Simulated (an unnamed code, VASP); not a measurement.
**One calculation of CaBr, two programs**

Contents of INCAR:

```
ALGO     = Normal         # electronic algorithm
EDIFF    = 1E-6           # SCF threshold, eV
ENCUT    = 520            # plane-wave cutoff, eV
GGA      = PE             # functional
ISIF     = 2              # what is computed and relaxed
ISMEAR   = 1              # smearing method
LASPH    = True           # aspherical terms in the spheres
LCHARG   = False          # write CHGCAR
LREAL    = False          # projectors in reciprocal space
LWAVE    = False          # write WAVECAR
NBANDS   = 16             # bands
NELM     = 60             # most SCF steps
PREC     = Accurate       # precision mode
SIGMA    = 0.1            # smearing width, eV
```

File KPOINTS:

```
k-points
0
Gamma
  10 10 8
```

Contents of POSCAR:

```
CaBr
1.0
    3.9170223800      0.0000000000      0.0000000000
   -1.9585111900      3.3922408900      0.0000000000
    0.0000000000      0.0000000000      4.3410340000
Ca Br
1 1
Direct
   -0.0073697596     -0.0147395193      0.0000000000
    0.3333333302      0.6666666706      0.5000000000
```

Input for the unnamed code:

```yaml
crystal:
  lattice:
    - [3.91702238, 0.0, 0.0]
    - [-1.95851119, 3.39224089, 0.0]
    - [0.0, 0.0, 4.341034]
  atoms:
    - { symbol: Ca, position: [-0.007369759639917552, -0.014739519279835106, 0.0] }
    - { symbol: Br, position: [0.3333333301926833, 0.6666666705972051, 0.5] }
basis:
  ecutwfc: 489.804952427784
kpoints:
  mp_grid:
    grid: [10, 10, 8]
    shift: [0.0, 0.0, 0.0]
scf:
  occupations:
    method: cold
output:
  forces: true
```

Alike in both runs: task single point; functional PBE; k mesh 10 × 10 × 8; no spin polarisation.

|  | VASP | unnamed code |
| --- | --- | --- |
| version | VASP 6.6.1 | unnamed code |
| potentials or method | VASP PAW PBE potentials, release 64 (Ca_sv, Br), cutoff 520 eV | plane waves, PAW |
| occupations | methfessel-paxton of order 1, width 0.1 eV | cold |
| valence electrons in the cell | 17 | 17 |

|  | VASP | unnamed code | unnamed code less VASP |
| --- | --- | --- | --- |
| rms of the force components (eV/Å) | 0.026 | 0.026 | -0.0005 |

Atom by atom the forces differ by 0.001 eV/Å (rms over components).
